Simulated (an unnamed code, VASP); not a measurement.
One calculation of ZrSi2, two programs

```
Zr Si
1.0
     1.88934   -7.51200    0.00000
     1.88934    7.51200    0.00000
     0.00000    0.00000    3.74402
Zr Si
2 4
Direct
  0.10540 0.89460 0.25000
  0.89460 0.10540 0.75000
  0.75040 0.24960 0.25000
  0.24960 0.75040 0.75000
  0.44780 0.55220 0.25000
  0.55220 0.44780 0.75000
```

Alike in both runs: task single point; functional PBE; k mesh 7 × 7 × 7; occupations fermi-dirac, width 0.05 eV; no spin polarisation.

```csv
,VASP,unnamed code
version,VASP 6.6.1,unnamed code
potentials or method,"VASP PAW PBE potentials, release 64 (Zr_sv, Si)",unnamed-code PAW
plane-wave cutoff (eV),520,420
valence electrons in the cell,40,40
```

VASP gave:

```
gap on the k mesh at the Fermi level (eV)                     : none
pressure (GPa)                                                : -6.0
traceless stress, the component that is largest in VASP (GPa) : 1.17
rms of the force components (eV/Å)                            : 0.041
```

Question: Estimate the unnamed code's values.

Answer: gap on the k mesh at the Fermi level (eV): none; pressure (GPa): -6.1; traceless stress, the component that is largest in VASP (GPa): 1.16; rms of the force components (eV/Å): 0.042.

Atom by atom the forces differ by 0.003 eV/Å (rms over components). A gap of «none» marks a metal or a gap that the smearing closes.

How long it took:

|  | VASP | unnamed code |
| --- | --- | --- |
| wall time | not given | 6 s |
| run on | 1 core | 2 threads |
| processor | Intel Xeon Platinum 8259CL (Skylake/Cascade Lake) | Arm Neoverse V2 |
| launch command | `mpirun -np 1 vasp_std > vasp.out` | `dft run input.yaml --threads 2 --pin off --max-ram 5120MiB --backend cpu --events-out ev --progress --plain --runs-dir out` |

Each time is that of a single run on a host shared with other jobs, which can slow it. A time includes anything else that the run computed. The unnamed code was a development build.
